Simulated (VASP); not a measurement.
Crystal: PtS2.

```
Pt S
1.0
     3.54320    0.00000    0.00000
    -1.77160    3.06850    0.00000
     0.00000    0.00000    5.03880
Pt S
1 2
Direct
  0.00000 0.00000 0.00000
  0.33333 0.66667 0.22700
  0.66667 0.33333 0.77300
```

Base run:

| Quantity | Value |
| --- | --- |
| Program | VASP 6.6.1 |
| Functional | slater exchange, pbe correlation |
| Potentials or basis | VASP PAW PBE potentials, release 64 (Pt, S) |
| Cutoff | 500 eV |
| k mesh | 7 × 7 × 5 |
| Occupations | gaussian, width 0.1 eV |
| Spin | no spin polarisation |

Its results: band gap on the k mesh 0.69 eV (least direct gap 0.96 eV); pressure -6.9 GPa; largest force 0.219 eV/Å.

Q: The run is repeated on the same cell with these changes: k mesh from 7 × 7 × 5 to 4 × 4 × 3. What comes out?

A: Band gap on the k mesh 0.91 eV (least direct gap 1.06 eV); pressure -7.2 GPa; largest force 0.263 eV/Å.

Caveats: some runs use coarse meshes; the PAW data sets were made with another functional, which shifts forces and pressure a little; spin-orbit coupling is left out, which moves the levels of the heavy elements; the cell stands under tension (at least some runs).

A k mesh can miss the band edges.

Cost: of two timed runs behind this (inputs of 3 atoms), the shorter took 24 s of wall time and the longer 42 s, on one MPI rank of Intel Xeon Platinum 8259CL (Skylake/Cascade Lake). Launch command: `mpirun -np 1 vasp_std > vasp.out`. The hosts were shared with other jobs, which can slow a run.
